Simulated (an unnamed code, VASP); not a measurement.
**Sc2BeSb2 in VASP and in the unnamed code**

INCAR

```
  PREC = Accurate
  ENCUT = 600
  EDIFF = 1E-7
  ISMEAR = 0
  SIGMA = 0.1
  LREAL = F
  LASPH = T
  NELM = 80
  ALGO = Normal
  ISIF = 3
  LWAVE = F
  LCHARG = F
  GGA = PE
  IBRION = 2
  NSW = 90
  EDIFFG = -0.04
```

The input KPOINTS:

```
Automatic mesh
0
Gamma
  6 6 6
```

The input POSCAR:

```
Sc2BeSb2
1.0
   -2.1191158015      2.1191158015      5.5600563109
    2.1191158015     -2.1191158015      5.5600563109
    2.1191158015      2.1191158015     -5.5600563109
Sc Be Sb
2 1 2
Direct
    0.6260000000      0.6260000000      0.0000000000
    0.3740000000      0.3740000000      0.0000000000
    0.0000000000      0.0000000000      0.0000000000
    0.2500000000      0.7500000000      0.5000000000
    0.7500000000      0.2500000000      0.5000000000
```

Input for the unnamed code:

```yaml
crystal:
  lattice:
    - [-2.1191158015, 2.1191158015, 5.5600563109]
    - [2.1191158015, -2.1191158015, 5.5600563109]
    - [2.1191158015, 2.1191158015, -5.5600563109]
  atoms:
    - { symbol: Sc, position: [0.626, 0.626, 0.0] }
    - { symbol: Sc, position: [0.374, 0.374, 0.0] }
    - { symbol: Be, position: [0.0, 0.0, 0.0] }
    - { symbol: Sb, position: [0.25, 0.75, 0.5] }
    - { symbol: Sb, position: [0.75, 0.25, 0.5] }
basis:
  ecutwfc: 420
kpoints:
  mp_grid: { grid: [6, 6, 6] }
hamiltonian:
  xc: pbe
scf:
  occupations: { method: gaussian, width: 0.1 }
  lower_state_search: "off"
output:
  forces: true
  stress: true
  eigenvalues: true
relax:
  adjacent_minimum: "off"
  f_tol: 0.04
  max_steps: 70
  cell: { stress_tol: 0.4 }
```

Alike in both runs: task relaxation of cell and atoms; functional PBE; k mesh 6 × 6 × 6; occupations gaussian, width 0.1 eV; no spin polarisation.

```csv
,VASP,unnamed code
version,VASP 6.6.1,unnamed code
potentials or method,"VASP PAW PBE potentials, release 64 (Sc_sv, Be, Sb), cutoff 600 eV","scalar-relativistic, plane waves, PAW"
valence electrons in the cell,34,54
```

VASP gave:

```
gap on the k mesh at the Fermi level, each at its own relaxed structure (eV) : none
relaxed volume (Å³/atom)                                                     : 24.94
relaxed length of the cell vector where the two differ most in proportion (Å)              : 7.977
```

Q: Which values does the unnamed code return?

A: gap on the k mesh at the Fermi level, each at its own relaxed structure (eV): none; relaxed volume (Å³/atom): 24.75; relaxed length of the cell vector where the two differ most in proportion (Å): 7.947.

A gap of «none» marks a metal or a gap that the smearing closes. VASP's potentials hold 34 valence electrons a cell and the unnamed code's 54, so a difference there can come from the potentials and not from the codes.

Neither program's run includes spin-orbit coupling. Noted on VASP's run: the volume moved by over 15 %.

Run times:

|  | VASP | unnamed code |
| --- | --- | --- |
| wall time | not given | 95 s |
| run on | 1 core | 1 thread |
| processor | Intel Xeon Platinum 8559C (Emerald Rapids) | Arm Neoverse V1 |
| launch command | `mpirun -np 1 vasp_std > vasp.out` | `dft run input.yaml --threads 1 --pin off --max-ram 2560MiB --backend cpu --events-out ev --progress --plain --runs-dir out` |

Each run was timed once on a shared host, so it is rough. The unnamed code's time covers its whole relaxation, of 13 steps. The unnamed code was a development build.
